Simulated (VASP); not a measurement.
# SnO2 in VASP: notebook

SnO2 is run at these levels: LDA; tasks: single point.

Program: VASP 6.6.1. These are calculated values, not measurements. Logs are shortened: lines on timing, memory, paths and dates and some standing lists are left out, and cuts for length are marked.

**1. The cell of the first run**

Symmetry: C2/m, No. 12, monoclinic system. The conventional cell has a = 6.624 Å, b = 6.545 Å, c = 3.201 Å, α = 90.00°, β = 91.98°, γ = 90.00°. Sn (site symmetry 2/m) has 6 O at 2.03 to 2.04 Å within 2.7 Å. Sn (site symmetry 2/m) has 6 O at 2.00 to 2.07 Å within 2.7 Å. Within 2.7 Å of O (site symmetry 2) lie 3 Sn at 2.00 to 2.04 Å and 1 O at 2.54 Å. O (site symmetry m) has 3 Sn at 2.03 to 2.07 Å and 1 O at 2.57 Å within 2.7 Å.

**2. Single point, LDA**

INCAR

```
SYSTEM = SnO2
PREC = Accurate
ENCUT = 520
EDIFF = 1E-6
ISMEAR = 0
SIGMA = 0.02
LREAL = .False.
LASPH = .True.
NELM = 100
ALGO = Normal
ISIF = 2
LWAVE = .False.
LCHARG = .False.
NBANDS = 64
```

KPOINTS

```
Automatic mesh
0
Gamma
  6 6 6
  0 0 0
```

POSCAR

```
SnO2
1.0
   -3.1431451432      3.2565645188      3.2724381564
    3.1431451432     -3.2565645188      3.2724381564
    3.2588244640      3.3660551987     -3.2724381564
Sn O
4 8
Direct
    1.0000000000      0.2500000000      0.7500000000
    0.0000000000      0.7500000000      0.2500000000
    0.5000000000      0.5000000000      0.5000000000
    0.5000000000      0.0000000000      0.0000000000
    0.1936682507      0.1936682507      0.5000000000
    0.6942436848      0.7466726336      0.9409163184
    0.1936682507      0.6936682507      1.0000000000
    0.3057563152      0.7533273664      0.5590836816
    0.6942436848      0.2466726336      0.4409163184
    0.3057563152      0.2533273664      0.0590836816
    0.8063317493      0.3063317493      0.0000000000
    0.8063317493      0.8063317493      0.5000000000
```

Potentials or basis: VASP PAW LDA potentials, release 64 (Sn_d, O).

Launch:

```sh
$ cat potpaw_LDA.64/Sn_d/POTCAR potpaw_LDA.64/O/POTCAR > POTCAR
$ mpirun -np 1 vasp_std > vasp.out
```

OUTCAR:

```text
SYSTEM = SnO2
   PREC = Accurate
   ENCUT = 520
   EDIFF = 1E-6
   ISMEAR = 0
   LREAL = .False.
   LASPH = .True.
   NELM = 100
   ISIF = 2

 ion  position               nearest neighbor table
   1  0.000  0.250  0.750-   9 2.03  10 2.03   5 2.04   7 2.04  11 2.04  12 2.04   2 3.20   2 3.20
                             4 3.63   3 3.63   3 3.64   4 3.64   4 3.64   3 3.64   4 3.73   3 3.73
   2  0.000  0.750  0.250-   6 2.03   8 2.03   7 2.04   5 2.04  11 2.04  12 2.04   1 3.20   1 3.20
                             3 3.63   4 3.63   3 3.64   3 3.64   4 3.64   4 3.64   3 3.73   4 3.73
   3  0.500  0.500  0.500-   5 2.00  12 2.00   9 2.04   8 2.04  10 2.07   6 2.07   4 3.20   4 3.20
                             1 3.63   2 3.63   2 3.64   1 3.64   1 3.64   2 3.64   1 3.73   2 3.73
   4  0.500  0.000  0.000-   7 2.00  11 2.00  10 2.04   6 2.04   8 2.07   9 2.07   3 3.20   3 3.20
                             2 3.63   1 3.63   2 3.64   1 3.64   2 3.64   1 3.64   2 3.73   1 3.73
   5  0.194  0.194  0.500-   3 2.00   2 2.04   1 2.04
   6  0.694  0.747  0.941-   2 2.03   4 2.04   3 2.07
   7  0.194  0.694  0.000-   4 2.00   2 2.04   1 2.04
   8  0.306  0.753  0.559-   2 2.03   3 2.04   4 2.07
   9  0.694  0.247  0.441-   1 2.03   3 2.04   4 2.07
  10  0.306  0.253  0.059-   1 2.03   4 2.04   3 2.07
  11  0.806  0.306  0.000-   4 2.00   2 2.04   1 2.04
  12  0.806  0.806  0.500-   3 2.00   2 2.04   1 2.04

  LATTYP: Found a base centered monoclinic cell.
 ALAT       =     9.0519774318
 B/A-ratio  =     0.7230327696
 C/A-ratio  =     0.7073488503
 COS(beta)  =    -0.6820604280

  Lattice vectors:

 A1 = (  -3.1431451432,   3.2565645188,  -3.2724381564)
 A2 = (  -3.1431451432,   3.2565645188,   3.2724381564)
 A3 = (   6.4019696072,   0.1094906799,   0.0000000000)

Analysis of symmetry for initial positions (statically):
=====================================================================
 Subroutine PRICEL returns following result:

  LATTYP: Found a base centered monoclinic cell.
 ALAT       =     6.6236299435
 B/A-ratio  =     0.9881102007
 C/A-ratio  =     0.4833381306
 COS(beta)  =    -0.0345596342

  Lattice vectors:

 A1 = (  -0.0578396604,  -3.3113098587,   3.2724381564)
 A2 = (  -0.0578396604,  -3.3113098588,  -3.2724381564)
 A3 = (   3.2009848036,   0.0547453400,   0.0000000000)

   2 primitive cells build up your supercell.

 Routine SETGRP: Setting up the symmetry group for a
 base centered monoclinic supercell.

 Subroutine GETGRP returns: Found  4 space group operations
 (whereof  2 operations were pure point group operations)
 out of a pool of  4 trial point group operations.

The static configuration has the point symmetry S_2 .
 The point group associated with its full space group is C_2h.

Analysis of symmetry for dynamics (positions and initial velocities):
=====================================================================
 Subroutine PRICEL returns following result:

  LATTYP: Found a base centered monoclinic cell.
 ALAT       =     6.6236299435
 B/A-ratio  =     0.9881102007
 C/A-ratio  =     0.4833381306
 COS(beta)  =    -0.0345596342

  Lattice vectors:

 A1 = (  -0.0578396604,  -3.3113098587,   3.2724381564)
 A2 = (  -0.0578396604,  -3.3113098588,  -3.2724381564)
 A3 = (   3.2009848036,   0.0547453400,   0.0000000000)

   2 primitive cells build up your supercell.

 Routine SETGRP: Setting up the symmetry group for a
 base centered monoclinic supercell.

 Subroutine GETGRP returns: Found  4 space group operations
 (whereof  2 operations were pure point group operations)
 out of a pool of  4 trial point group operations.

The dynamic configuration has the point symmetry S_2 .
 The point group associated with its full space group is C_2h.

 Subroutine INISYM returns: Found  4 space group operations
 (whereof  2 operations are pure point group operations),
 and found     2 'primitive' translations

----------------------------------------------------------------------------------------

                                     Primitive cell

  volume of cell :      69.3514

  direct lattice vectors                    reciprocal lattice vectors
    -0.057839660 -3.311309859  3.272438156     0.002583232 -0.151042770  0.152791276
    -0.057839660 -3.311309859 -3.272438156     0.002583232 -0.151042770 -0.152791276
     3.200984804  0.054745340  0.000000000     0.312497212 -0.005458484  0.000000000

  length of vectors
     4.655853294  4.655853294  3.201452915     0.214862201  0.214862201  0.312544881

  position of ions in fractional coordinates (direct lattice)
     0.500000000  1.000000000  0.000000000
     0.000000000  0.500000000  0.500000000
     0.693668251  0.806331749  0.500000000
     0.805756315  0.305756315  0.993345267
     0.194243685  0.694243685  0.006654733
     0.306331749  0.193668251  0.500000000

  ion indices of the primitive-cell ions
   primitive index   ion index
                 1           1
                 2           3
                 3           5
                 4           9
                 5          10
                 6          11

----------------------------------------------------------------------------------------

 KPOINTS: Automatic mesh

Automatic generation of k-mesh.
 Grid dimensions read from file:
 generate k-points for:    6    6    6

 Generating k-lattice:

  Cartesian coordinates                     Fractional coordinates (reciprocal lattice)
    -0.000430539  0.025173795  0.025465213     0.166666667  0.000000000 -0.000000000
     0.026041434 -0.000454874  0.025465213     0.000000000  0.166666667 -0.000000000
     0.025610896  0.024718921  0.000000000     0.000000000 -0.000000000  0.166666667

  Length of vectors
     0.035810367  0.036425819  0.035594143

  Shift w.r.t. Gamma in fractional coordinates (k-lattice)
     0.000000000  0.000000000  0.000000000

 Subroutine IBZKPT returns following result:
 ===========================================

 Found     68 irreducible k-points:

 Following reciprocal coordinates:
            Coordinates               Weight
  0.000000  0.000000  0.000000      1.000000
  0.166667  0.000000  0.000000      4.000000
  0.333333  0.000000  0.000000      4.000000
  0.500000  0.000000 -0.000000      2.000000
 -0.000000  0.166667  0.000000      4.000000
  0.166667  0.166667 -0.000000      4.000000
[... 16 lines left out ...]
  0.333333 -0.000000  0.166667      4.000000
  0.500000  0.000000  0.166667      4.000000
 [... further k-points ...]
   k-points           NKPTS =     68   k-points in BZ     NKDIM =     68   number of bands    NBANDS=     64
   number of dos      NEDOS =    301   number of ions     NIONS =     12
   total plane-waves  NPLWV =  84672
   dimension x,y,z NGX =    42 NGY =   42 NGZ =   48
   dimension x,y,z NGXF=    84 NGYF=   84 NGZF=   96
   ions per type =               4   8
   NGX,Y,Z   is equivalent  to a cutoff of  12.50, 12.50, 13.96 a.u.
   NGXF,Y,Z  is equivalent  to a cutoff of  25.00, 25.00, 27.93 a.u.
 SYSTEM =  SnO2
   PREC   = accura    normal or accurate (medium, high low for compatibility)
   ISTART =      0    job   : 0-new  1-cont  2-samecut
   ICHARG =      2    charge: 1-file 2-atom 10-const
   ISPIN  =      1    spin polarized calculation?
   LNONCOLLINEAR =      F non collinear calculations
   LSORBIT =      F    spin-orbit coupling
   LASPH  =      T    aspherical Exc in radial PAW
   ENCUT  =  520.0 eV  38.22 Ry    6.18 a.u.  10.38 10.38 10.63*2*pi/ulx,y,z
   NELM   =    100;   NELMIN=  2; NELMDL= -5     # of ELM steps
   EDIFF  = 0.1E-05   stopping-criterion for ELM
   LREAL  =      F    real-space projection
[... 7 lines left out ...]
   TEBEG  =    0.0;   TEEND  =   0.0 temperature during run
   PSTRESS=    0.0 pullay stress
   NELECT =     104.0000    total number of electrons
   NUPDOWN=      -1.0000    fix difference up-down
   EMIN   =  10.00;   EMAX   =-10.00  energy-range for DOS
   EFERMI =   0.00;   METHOD = LEGACY
   ISMEAR =     0;   SIGMA  =   0.02  broadening in eV -4-tet -1-fermi 0-gaus
   EFERMI_NEDOS =   21; number of points for ismear=-14 and -15
   IALGO  =     38    algorithm
   IMIX   =      4    mixing-type and parameters
     AMIX     =   0.40;   BMIX     =  1.00
     AMIX_MAG =   1.60;   BMIX_MAG =  1.00
  volume/ion in A,a.u.               =      11.56        78.00
  Fermi-wavevector in a.u.,A,eV,Ry     =   1.487274  2.810540 30.095858  2.211983
  Thomas-Fermi vector in A             =   2.600455
   LORBIT       =      0    0 simple, 1 ext, 2 COOP (PROOUT), +10 PAW based schemes
   GGA     = CA    functional components
   LHFCALC =     F    Hartree Fock is set to
   AEXX    =    0.0000 exact exchange contribution
   IVDW    =     0    specifies the selected vdW correction
   LEPSILON=     F    determine dielectric tensor
   LRPA    =     F    only Hartree local field effects (RPA)
 non-spin polarized calculation
 Gauss-broadening in eV      SIGMA  =   0.02
  energy-cutoff  :      520.00
  volume of cell :      138.70
 maximum number of plane-waves:      3754
 NGX is ok and might be reduce to    42

 number of electron     104.0000009 magnetization

 Free energy of the ion-electron system (eV)
  ---------------------------------------------------
  ext. energy  EPLUGINS =         0.00000000
  ---------------------------------------------------
  free energy    TOTEN  =       -84.39883120 eV

  energy without entropy =      -84.39883120  energy(sigma->0) =      -84.39883120

 E-fermi :   6.3506     XC(G=0): -11.9732

 val. band max:        6.2554893788   @ k =   0.0000   0.0000   0.0000
 cond. band min:       7.6911241071   @ k =   0.0000   0.0000   0.0000
 fundamental gap:      1.4356347282
 Fermi energy:         6.3506465473

 k-point     1 :       0.0000    0.0000    0.0000
  band No.  band energies     occupation
      1     -14.8121      2.00000
      2     -14.5230      2.00000
      3     -14.4290      2.00000
      4     -14.0881      2.00000
      5     -14.0433      2.00000
      6     -13.9399      2.00000
[... 56 lines left out ...]
     63      17.0508      0.00000
     64      17.0936      0.00000

 k-point     2 :       0.1667    0.0000    0.0000
  band No.  band energies     occupation
      1     -14.7653      2.00000
      2     -14.6054      2.00000
      3     -14.5068      2.00000
      4     -13.9914      2.00000
      5     -13.9604      2.00000
      6     -13.9271      2.00000
[... 56 lines left out ...]
     63      16.9610      0.00000
     64      17.0321      0.00000

 k-point     3 :       0.3333    0.0000    0.0000
  band No.  band energies     occupation
      1     -14.7118      2.00000
      2     -14.6292      2.00000
      3     -14.6064      2.00000
      4     -14.1738      2.00000
      5     -13.7560      2.00000
      6     -13.7459      2.00000
[... 1396 lines left out ...]
     63      16.9632      0.00000
     64      17.2544      0.00000

 k-point    24 :       0.5000    0.0000    0.1667
  band No.  band energies     occupation
      1     -14.7171      2.00000
      2     -14.5755      2.00000
      3     -14.4929      2.00000
      4     -14.3114      2.00000
      5     -13.7666      2.00000
      6     -13.7622      2.00000
[... 56 lines left out ...]
     63      16.8739      0.00000
     64      17.3795      0.00000

 [... further k-points ...]

------------------------ aborting loop because EDIFF is reached ----------------------------------------

  FORCE on cell =-STRESS in cart. coord.  units (eV):
  Direction    XX          YY          ZZ          XY          YZ          ZX
  --------------------------------------------------------------------------------------
  -------------------------------------------------------------------------------------
  Total        4.1356816      3.9640641      8.4416964     -3.0307255      0.0000000      0.0000000
  in kB       47.7719049     45.7895253     97.5113560    -35.0083849      0.0000000      0.0000000
  external PRESSURE =      63.6909288 kB  Pullay stress =       0.0000000 kB

 VOLUME and BASIS-vectors are now :
 -----------------------------------------------------------------------------
  energy-cutoff  :      520.00
  volume of cell :      138.70
      direct lattice vectors                 reciprocal lattice vectors
    -3.143145143  3.256564519  3.272438156    -0.002583232  0.151042770  0.152791276
     3.143145143 -3.256564519  3.272438156     0.156248606 -0.002729242  0.152791276
     3.258824464  3.366055199 -3.272438156     0.153665374  0.148313528  0.000000000

 POSITION                                       TOTAL-FORCE (eV/Angst)
 -----------------------------------------------------------------------------------
      3.22990      1.71040     -1.63622        -0.000000      0.000000     -0.000000
      3.17206     -1.60091      1.63622        -0.000000      0.000000     -0.000000
      1.62941      1.68303      1.63622        -0.000000      0.000000     -0.000000
     -1.57157      1.62828      1.63622        -0.000000      0.000000     -0.000000
      1.62941      1.68303     -0.36868        -0.000000     -0.000000      0.013867
      3.23107      2.99644      1.63622        -0.011207      0.015369     -0.000000
      1.57157     -1.62828      2.90375        -0.000000     -0.000000      0.013867
      3.22874      0.42436      1.63622         0.011207     -0.015369     -0.000000
      0.03009      2.94169      1.63622        -0.011207      0.015369     -0.000000
      0.02775      0.36962      1.63622         0.011207     -0.015369     -0.000000
     -1.57157      1.62828      3.64112        -0.000000     -0.000000     -0.013867
      1.62941      1.68303      3.64112        -0.000000     -0.000000     -0.013867
 -----------------------------------------------------------------------------------
    total drift:                               -0.000000     -0.000000      0.000000

  FREE ENERGIE OF THE ION-ELECTRON SYSTEM (eV)
  ---------------------------------------------------
  free  energy   TOTEN  =       -84.3988312035 eV

  energy  without entropy=      -84.3988312035  energy(sigma->0) =      -84.39883120
```

Run time: 11 min. Hardware: 1 thread of Intel Xeon Platinum 8488C (Sapphire Rapids), shared host; peak memory 0.51 GiB.

Results:

```
Free energy            : -84.3988 eV
Pressure               : 6.4 GPa
Largest force          : 0.019 eV/Å
Band gap on the k mesh : 1.44 eV
```

Forces in eV/Å, atoms in the order of the input:
```
Sn   0.000  0.000  0.000
Sn   0.000  0.000  0.000
Sn   0.000  0.000  0.000
Sn   0.000  0.000  0.000
O    0.000  0.000  0.014
O   -0.011  0.015  0.000
O    0.000  0.000  0.014
O    0.011 -0.015  0.000
O   -0.011  0.015  0.000
O    0.011 -0.015  0.000
O    0.000  0.000 -0.014
O    0.000  0.000 -0.014
```

Caveat: the stress differs along the axes, from 5 to 10 GPa; spin-orbit coupling is left out, which moves the levels of the heavy elements.

**3. Single point, LDA**

This run uses another cell than the first one, of 12.01 Å³/atom.

INCAR

```
  PREC = Accurate
  ENCUT = 520
  EDIFF = 1E-6
  ISMEAR = 0
  SIGMA = 0.02
  LREAL = F
  LASPH = T
  NELM = 80
  ALGO = Normal
  ISIF = 2
  LWAVE = F
  LCHARG = F
  NBANDS = 64
```

KPOINTS

```
Automatic mesh
0
Gamma
  6 6 6
```

POSCAR

```
SnO2
1.0
   -3.2133901912      3.3811316462      3.3726148347
    3.2133901912     -3.3811316462      3.3726148347
    3.1572458998      3.3272189614     -3.3726148347
Sn O
4 8
Direct
    0.9999954888      0.2499954888      0.7500000000
    0.0000045112      0.7500045112      0.2500000000
    0.5000000000      0.5000000000      0.5000000000
    0.5000000000      0.0000000000      0.0000000000
    0.1938981984      0.1939012556      0.5000037273
    0.6937895825      0.7515803500      0.9453598386
    0.1938975284      0.6938944711      0.9999962727
    0.3062205115      0.7484297440      0.5546401614
    0.6937794885      0.2515702560      0.4453598386
    0.3062104175      0.2484196500      0.0546401614
    0.8061024716      0.3061055289      0.0000037273
    0.8061018016      0.8060987444      0.4999962727
```

Potentials or basis: VASP PAW LDA potentials, release 64 (Sn_d, O).

Launch:

```sh
$ cat potpaw_LDA.64/Sn_d/POTCAR potpaw_LDA.64/O/POTCAR > POTCAR
$ mpirun -np 1 vasp_std > vasp.out
```

Run time: 7.4 min. Hardware: 1 thread of Intel Xeon 6975P-C (Granite Rapids), shared host; peak memory 0.53 GiB.

The run converged. Its results:

| Property | Result |
| --- | --- |
| Free energy | -84.5411 eV |
| Pressure | -1.3 GPa |
| Largest force | 0.025 eV/Å |
| Band gap on the k mesh | 1.07 eV |

Forces in eV/Å, atoms in the order of the input:
```
Sn   0.000  0.000  0.000
Sn   0.000  0.000  0.000
Sn   0.000  0.000  0.000
Sn   0.000  0.000  0.000
O    0.000  0.000  0.025
O    0.005  0.024  0.000
O    0.000  0.000  0.025
O   -0.005 -0.024  0.000
O    0.005  0.024  0.000
O   -0.005 -0.024  0.000
O    0.000  0.000 -0.025
O    0.000  0.000 -0.025
```

Stress tensor (GPa, compression positive):
```
-0.15  1.56  0.00
 1.56 -0.76  0.00
 0.00  0.00 -2.95
```

Levels at points of the mesh, in eV from the valence-band top:
```tsv
k point	band 49	band 50	band 51	band 52	band 53	band 54	band 55	band 56
(0.00, 0.00, 0.00)	-0.83	-0.81	-0.79	0.00	1.07	4.58	4.60	5.92
(0.50, 0.00, 0.00)	-0.78	-0.72	-0.66	-0.65	4.21	4.24	6.16	6.23
(0.00, 0.50, 0.00)	-0.84	-0.84	-0.53	-0.53	4.37	4.37	5.94	5.94
(0.50, 0.50, 0.00)	-0.89	-0.89	-0.49	-0.49	4.37	4.37	5.97	5.97
(0.00, 0.00, 0.50)	-0.91	-0.91	-0.56	-0.56	4.36	4.36	5.96	5.96
(0.50, 0.50, 0.50)	-1.31	-1.24	-0.95	-0.89	4.61	4.64	5.93	5.93
```

Caveat: spin-orbit coupling is left out, which moves the levels of the heavy elements.

[end of part 1 of 2]
